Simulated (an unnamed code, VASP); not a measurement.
## HC10 in VASP and in the unnamed code

The input INCAR:

```
ALGO     = Normal         # electronic algorithm
DIPOL    = 0.5 0.5 0.298
EDIFF    = 1E-7           # SCF threshold, eV
ENCUT    = 520            # plane-wave cutoff, eV
GGA      = PE             # functional
IDIPOL   = 3            
ISIF     = 2              # what is computed and relaxed
ISMEAR   = 0              # smearing method
LASPH    = T              # aspherical terms in the spheres
LCHARG   = F              # write CHGCAR
LDIPOL   = T            
LREAL    = Auto         
LWAVE    = F              # write WAVECAR
NBANDS   = 58             # bands
NELM     = 60             # most SCF steps
PREC     = Accurate       # precision mode
SIGMA    = 0.1            # smearing width, eV
```

File KPOINTS:

```
k-points
0
Gamma
  4 3 1
```

File POSCAR:

```
HC10
1.0
    8.5436715410      0.0000000000      0.0000000000
   -2.1359178852      8.6110540228      0.0000000000
    0.0000000000      0.0000000000     22.7788015587
C H
20 2
Direct
    0.0782061927      0.9794914374      0.1756018634
    0.5782061927      0.9794914374      0.1756018634
    0.4115395260      0.9794914374      0.1756018634
    0.9115395260      0.9794914374      0.1756018634
    0.3230790520      0.9589828748      0.2291807119
    0.8230790520      0.9589828748      0.2291807119
    0.1564123854      0.9589828748      0.2291807119
    0.6564123854      0.9589828748      0.2291807119
    0.0669021191      0.9383827998      0.2826780623
    0.5669021191      0.9383827998      0.2826780623
    0.4022889535      0.9383826011      0.2826780666
    0.9022889535      0.9383826011      0.2826780666
    0.3111130358      0.9176686260      0.3364248459
    0.8111130358      0.9176686260      0.3364248459
    0.1477209834      0.9176686383      0.3364247639
    0.6477209834      0.9176686383      0.3364247639
    0.0473696299      0.8987954532      0.3853929922
    0.5473696299      0.8987954532      0.3853929922
    0.4020260968      0.8987947219      0.3853934781
    0.9020260968      0.8987947219      0.3853934781
    0.2300247762      0.2321282990      0.4613407981
    0.3375897728      0.2321282990      0.4613407981
```

Input for the unnamed code:

```yaml
crystal:
  lattice:
    - [8.543671541, 0.0, 0.0]
    - [-2.1359178852, 8.6110540228, 0.0]
    - [0.0, 0.0, 22.7788015587]
  atoms:
    - { symbol: C, position: [0.0782061927, 0.9794914374, 0.1756018634] }
    - { symbol: C, position: [0.5782061927, 0.9794914374, 0.1756018634] }
    - { symbol: C, position: [0.411539526, 0.9794914374, 0.1756018634] }
    - { symbol: C, position: [0.911539526, 0.9794914374, 0.1756018634] }
    - { symbol: C, position: [0.323079052, 0.9589828748, 0.2291807119] }
    - { symbol: C, position: [0.823079052, 0.9589828748, 0.2291807119] }
    - { symbol: C, position: [0.1564123854, 0.9589828748, 0.2291807119] }
    - { symbol: C, position: [0.6564123854, 0.9589828748, 0.2291807119] }
    - { symbol: C, position: [0.0669021191, 0.9383827998, 0.2826780623] }
    - { symbol: C, position: [0.5669021191, 0.9383827998, 0.2826780623] }
    - { symbol: C, position: [0.4022889535, 0.9383826011, 0.2826780666] }
    - { symbol: C, position: [0.9022889535, 0.9383826011, 0.2826780666] }
    - { symbol: C, position: [0.3111130358, 0.917668626, 0.3364248459] }
    - { symbol: C, position: [0.8111130358, 0.917668626, 0.3364248459] }
    - { symbol: C, position: [0.1477209834, 0.9176686383, 0.3364247639] }
    - { symbol: C, position: [0.6477209834, 0.9176686383, 0.3364247639] }
    - { symbol: C, position: [0.0473696299, 0.8987954532, 0.3853929922] }
    - { symbol: C, position: [0.5473696299, 0.8987954532, 0.3853929922] }
    - { symbol: C, position: [0.4020260968, 0.8987947219, 0.3853934781] }
    - { symbol: C, position: [0.9020260968, 0.8987947219, 0.3853934781] }
    - { symbol: H, position: [0.2300247762, 0.232128299, 0.4613407981] }
    - { symbol: H, position: [0.3375897728, 0.232128299, 0.4613407981] }
basis:
  ecutwfc: 420
kpoints:
  mp_grid: { grid: [4, 3, 1] }
hamiltonian:
  xc: pbe
  pseudopotentials: { kind: paw, paw: { folder: soft_1 } }
scf:
  occupations: { method: gaussian, width: 0.1 }
output:
  forces: true
  eigenvalues: true
efield:
  axis: 3
  dipole_correction: true
  ramp_width: 0.04
```

Alike in both runs: task single point; functional PBE; k mesh 4 × 3 × 1; occupations gaussian, width 0.1 eV; no spin polarisation.

```csv
,VASP,unnamed code
version,VASP 6.6.1,unnamed code
potentials or method,"VASP PAW PBE potentials, release 64 (C, H)","scalar-relativistic, plane waves, PAW"
plane-wave cutoff (eV),520,420
valence electrons in the cell,82,82
```

```csv
,VASP,unnamed code,unnamed code less VASP
gap on the k mesh at the Fermi level (eV),0.26,0.26,+0.001
least direct gap on the mesh (eV),0.36,0.36,-0.007
rms of the force components (eV/Å),1.835,1.842,+0.0070
```

Atom by atom the forces differ by 0.024 eV/Å (rms over components).

Time and hardware:

- unnamed code: 83 s of wall time on 2 threads of an Arm Neoverse N1, started by `dft run input.yaml --threads 2 --pin off --max-ram 6144MiB --backend cpu --events-out ev --progress --plain --runs-dir out`.

Each time is that of a single run on a host shared with other jobs, which can slow it. A time includes anything else that the run computed. The unnamed code was a development build. These times show the scale of the cost.
